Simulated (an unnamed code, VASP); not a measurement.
**KF in VASP and in the unnamed code**

POSCAR

```
KF
1.0
    0.0000000000      2.6589614660      2.6589614660
    2.6589614660      0.0000000000      2.6589614660
    2.6589614660      2.6589614660      0.0000000000
K F
1 1
Direct
    0.0000000000      0.0000000000      0.0000000000
    0.5000000000      0.5000000000      0.5000000000
```

File INCAR.step1:

```
ALGO = Normal
EDIFF = 1E-5
ENCUT = 520
GGA = PE
ISIF = 2
ISMEAR = 0
LASPH = True
LCHARG = False
LREAL = False
LWAVE = True
NBANDS = 15
NELM = 100
PREC = Accurate
SIGMA = 0.01
```

The input INCAR.step2:

```
ALGO = Normal
EDIFF = 1E-7
ENCUT = 520
GGA = PE
HFSCREEN = 0.2079
ISIF = 2
ISMEAR = 0
ISTART = 1
LASPH = True
LCHARG = False
LHFCALC = True
LREAL = False
LWAVE = False
NBANDS = 15
NELM = 100
PREC = Accurate
PRECFOCK = Normal
SIGMA = 0.01
```

File KPOINTS:

```
k-points
0
Gamma
  6 6 6
```

Input for the unnamed code:

```yaml
crystal:
  lattice:
    - [0.0, 2.658961466, 2.658961466]
    - [2.658961466, 0.0, 2.658961466]
    - [2.658961466, 2.658961466, 0.0]
  atoms:
    - { symbol: K, position: [0.0, 0.0, 0.0] }
    - { symbol: F, position: [0.5, 0.5, 0.5] }
kpoints:
  mp_grid: { grid: [6, 6, 6] }
  band_path:
    path:
      - [0.0, 0.0, 0.0]
      - [0.5, 0.0, 0.5]
      - [0.625, 0.25, 0.625]
      - [0.375, 0.375, 0.75]
      - [0.5, 0.5, 0.5]
      - [0.5, 0.25, 0.75]
    npoints: 1
hamiltonian:
  xc: hse06
scf:
  occupations: { method: fixed }
  n_extra_bands: 4
output:
  forces: true
  stress: true
  eigenvalues: true
  write_density: true
  write_potential: true
  elf: true
  volumetric_format: npy
```

Alike in both runs: task single point; functional HSE06; k mesh 6 × 6 × 6; no spin polarisation.

|  | VASP | unnamed code |
| --- | --- | --- |
| version | VASP 6.6.1 | unnamed code |
| potentials or method | VASP PAW PBE potentials, release 64 (K_sv, F) | plane waves, PAW |
| plane-wave cutoff (eV) | 520 | 420 |
| occupations | gaussian, width 0.01 eV | fixed |
| valence electrons in the cell | 16 | 16 |

```tsv
	VASP	unnamed code	unnamed code less VASP
gap on the k mesh at the Fermi level (eV)	8.24	8.26	+0.019
pressure (GPa)	1.1	1.0	-0.12
```

The unnamed code's warnings: stress exchange threshold loose, stress scf threshold loose.

Run times:

- unnamed code: 16 s of wall time on 1 NVIDIA H100 GPU, with 2 threads of an AMD EPYC 7R13 (Zen 3).

Each time is that of a single run on a shared host, so it is rough. A time includes anything else that the run computed. The unnamed code was a development build.
